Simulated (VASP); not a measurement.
Input of a VASP 6.6.1 run:

Contents of POSCAR:

```
SiO2
1.0
    7.1544564539      0.0000000000      0.0000000000
   -3.5772282270      6.1959410394      0.0000000000
    0.0000000000      0.0000000000      6.4244242967
Si O
6 12
Direct
    0.5424577314      0.7712288657      0.4166666667
    0.4575422686      0.2287711343      0.9166666667
    0.2287711343      0.4575422686      0.7500000000
    0.7712288657      0.2287711343      0.5833333333
    0.7712288657      0.5424577314      0.2500000000
    0.2287711343      0.7712288657      0.0833333333
    0.6043357751      0.3956642249      0.0833333333
    0.0000000000      0.7010067109      0.1666666667
    0.7913284498      0.3956642249      0.4166666667
    0.7010067109      0.7010067109      0.3333333333
    0.2989932891      0.2989932891      0.8333333333
    0.6043357751      0.2086715502      0.7500000000
    0.2086715502      0.6043357751      0.9166666667
    0.2989932891      0.0000000000      0.0000000000
    0.0000000000      0.2989932891      0.6666666667
    0.3956642249      0.7913284498      0.2500000000
    0.3956642249      0.6043357751      0.5833333333
    0.7010067109      0.0000000000      0.5000000000
```

Contents of INCAR.step1:

```
SYSTEM = SiO2
ALGO = Normal
EDIFF = 1E-5
ENCUT = 660
GGA = PE
GGA_COMPAT = .FALSE.
ISMEAR = 0
LASPH = .TRUE.
LCHARG = .FALSE.
LREAL = .FALSE.
LWAVE = .TRUE.
NBANDS = 63
NELM = 120
PREC = Accurate
SIGMA = 0.02
```

INCAR.step2

```
SYSTEM = SiO2
ALGO = Normal
EDIFF = 1E-6
ENCUT = 660
GGA_COMPAT = .FALSE.
ISIF = 2
ISMEAR = 0
ISTART = 1
LASPH = .TRUE.
LCHARG = .FALSE.
LMIXTAU = .TRUE.
LREAL = .FALSE.
LWAVE = .FALSE.
METAGGA = R2SCAN
NBANDS = 63
NELM = 120
PREC = Accurate
SIGMA = 0.02
```

File KPOINTS:

```
k-points
0
G
  6 6 4
  0 0 0
```

Potentials or basis: VASP PAW PBE potentials, release 64 (Si, O).

The run is started by

```bash
$ cat potpaw_PBE.64/Si/POTCAR potpaw_PBE.64/O/POTCAR > POTCAR
$ cp INCAR.step1 INCAR
$ mpirun -np 1 vasp_std > vasp.out
$ cp INCAR.step2 INCAR
$ mpirun -np 1 vasp_std > vasp.out
```

Problem. Predict the band gap on the k mesh.

Solution. 6.32 eV (least direct gap 6.44 eV).

Problem. Estimate the pressure.

Solution. 19.1 GPa.

Forces on the atoms (eV/Å):
```
Si   0.034  0.020  0.000
Si  -0.034 -0.020  0.000
Si   0.000 -0.039  0.000
Si   0.034 -0.020  0.000
Si   0.000  0.039  0.000
Si  -0.034  0.020  0.000
O    0.008 -0.005  0.000
O    0.017 -0.029  0.000
O   -0.008 -0.005  0.000
O   -0.017 -0.029  0.000
O    0.017  0.029  0.000
O    0.000  0.010  0.000
O    0.008  0.005  0.000
O    0.033  0.000  0.000
O   -0.017  0.029  0.000
O    0.000 -0.010  0.000
O   -0.008  0.005  0.000
O   -0.033  0.000  0.000
```

Caveat: the cell stands under pressure; the PAW data sets were made with another functional, which shifts forces and pressure a little. A k mesh can miss the band edges.

Cost: a run of the r2SCAN single point behind this (18 atoms in its input) took 19 min of wall time on one MPI rank of Intel Xeon 6975P-C (Granite Rapids). The host was shared, so the time is rough.
